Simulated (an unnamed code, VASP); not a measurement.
## One calculation of In2SbAs, two programs

POSCAR

```
In2SbAs
1.0
    4.4371381915      0.0000000000      0.0000000000
    0.0000000000      4.4371381915      0.0000000000
    0.0000000000      0.0000000000      6.2691460959
As In Sb
1 2 1
Direct
    0.0000000000      0.0000000000      0.0000000000
    0.0000000000      0.5000000000      0.7668656601
    0.5000000000      0.0000000000      0.2331343399
    0.5000000000      0.5000000000      0.5000000000
```

INCAR.step1

```
PREC = Accurate
ENCUT = 520
ISMEAR = -1
SIGMA = 0.02
LREAL = False
LASPH = True
NELM = 80
NBANDS = 26
GGA = PE
ALGO = Normal
EDIFF = 1E-4
LWAVE = True
LCHARG = False
```

INCAR.step2

```
PREC = Accurate
ENCUT = 520
EDIFF = 1E-6
ISMEAR = -1
SIGMA = 0.02
LREAL = False
LASPH = True
NELM = 80
ALGO = Normal
ISIF = 2
LWAVE = False
LCHARG = False
METAGGA = R2SCAN
LMIXTAU = True
NBANDS = 26
ISTART = 1
```

Contents of KPOINTS:

```
Automatic mesh
0
Gamma
  6 6 4
```

Input for the unnamed code:

```yaml
crystal:
  lattice:
    - [4.4371381915, 0.0, 0.0]
    - [0.0, 4.4371381915, 0.0]
    - [0.0, 0.0, 6.2691460959]
  atoms:
    - { symbol: As, position: [0.0, 0.0, 0.0] }
    - { symbol: In, position: [0.0, 0.5, 0.7668656601] }
    - { symbol: Sb, position: [0.5, 0.5, 0.5] }
    - { symbol: In, position: [0.5, 0.0, 0.2331343399] }
kpoints:
  mp_grid: { grid: [6, 6, 4] }
hamiltonian:
  xc: r2scan
scf:
  occupations: { method: fermi_dirac, width: 0.02 }
  n_extra_bands: 5
output:
  forces: true
  stress: true
  eigenvalues: true
```

Alike in both runs: task single point; functional r2SCAN; k mesh 6 × 6 × 4; occupations fermi-dirac, width 0.02 eV; no spin polarisation.

|  | VASP | unnamed code |
| --- | --- | --- |
| version | VASP 6.6.1 | unnamed code |
| potentials or method | VASP PAW PBE potentials, release 64 (As, In_d, Sb) | plane waves, PAW |
| plane-wave cutoff (eV) | 520 | 500 |
| valence electrons in the cell | 36 | 56 |

|  | VASP | unnamed code | unnamed code less VASP |
| --- | --- | --- | --- |
| pressure (GPa) | 1.7 | 1.6 | -0.06 |
| rms of the force components (eV/Å) | 0.008 | 0.008 | -0.0003 |

VASP's potentials were made for PBE, not for r2SCAN. The functional is the same, so the differences come from potentials, cutoffs and numerics. VASP's potentials hold 36 valence electrons a cell and the unnamed code's 56, so a difference there can come from the potentials and not from the codes.

Neither program's run includes spin-orbit coupling.

Run times:

|  | unnamed code | VASP |
| --- | --- | --- |
| wall time | 28 s | not given |
| run on | 2 threads | 1 core |
| processor | Arm Neoverse N1 | Intel Xeon 8259CL |
| launch command | `dft run input.yaml --threads 2 --pin off --max-ram 2764MiB --backend cpu --events-out ev --progress --plain --runs-dir out` | `mpirun -np 1 vasp_std > vasp.out` |

Each time is that of a single run on a shared host, so it is rough. A time includes anything else that the run computed. The unnamed code was a development build. These times show the scale of the cost.
